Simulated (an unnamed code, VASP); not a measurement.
**Sn3Ru: VASP beside the unnamed code**

```xyz
8
Lattice="2.0785 -4.7818 0.0000 2.0785 4.7818 0.0000 0.0000 0.0000 8.8168" Properties=species:S:1:pos:R:3 pbc="T T T"
Sn    2.0785    0.6994    6.6126
Sn    2.0785   -0.6994    2.2042
Sn    2.0785   -3.4070    0.4478
Sn    2.0785    3.4070    4.8562
Sn    2.0785    3.4070    8.3690
Sn    2.0785   -3.4070    3.9606
Ru    2.0785   -2.1339    6.6126
Ru    2.0785    2.1339    2.2042
```

Alike in both runs: functional PBE; k mesh 6 × 6 × 2; occupations gaussian, width 0.1 eV; no spin polarisation.

The unnamed code relaxed the structure, and its values are those at the end. VASP's run is a single point on that final structure, the one shown.

```csv
,VASP,unnamed code
version,VASP 6.6.1,unnamed code
potentials or method,"VASP PAW PBE potentials, release 64 (Sn_d, Ru_pv)","scalar-relativistic, plane waves, PAW"
plane-wave cutoff (eV),500,420
valence electrons in the cell,112,116
```

The unnamed code gave:

* gap on the k mesh at the Fermi level (eV): none
* pressure (GPa): 0.1
* rms of the force components (eV/Å): 0.007

Problem. Which values does VASP return?

Solution. gap on the k mesh at the Fermi level (eV): none; pressure (GPa): 0.0; rms of the force components (eV/Å): 0.010.

A gap of «none» marks a metal or a gap that the smearing closes. The functional is the same, so the differences come from potentials, cutoffs and numerics. VASP's potentials hold 112 valence electrons a cell and the unnamed code's 116, so a difference there can come from the potentials and not from the codes.

Run times:

|  | VASP | unnamed code |
| --- | --- | --- |
| wall time | not given | 6.9 min |
| run on | 1 core | 1 thread |
| processor | virtual AMD Turin | not recorded |
| launch command | `mpirun -np 1 vasp_std > vasp.out` | `dft run input.yaml --threads 1 --pin off --max-ram 2560MiB --backend cpu --events-out ev --progress --plain --runs-dir out` |

Each run was timed once on a shared host, so it is rough. The unnamed code's time covers its whole relaxation, of 10 steps. The unnamed code was a development build. These times show the scale of the cost.
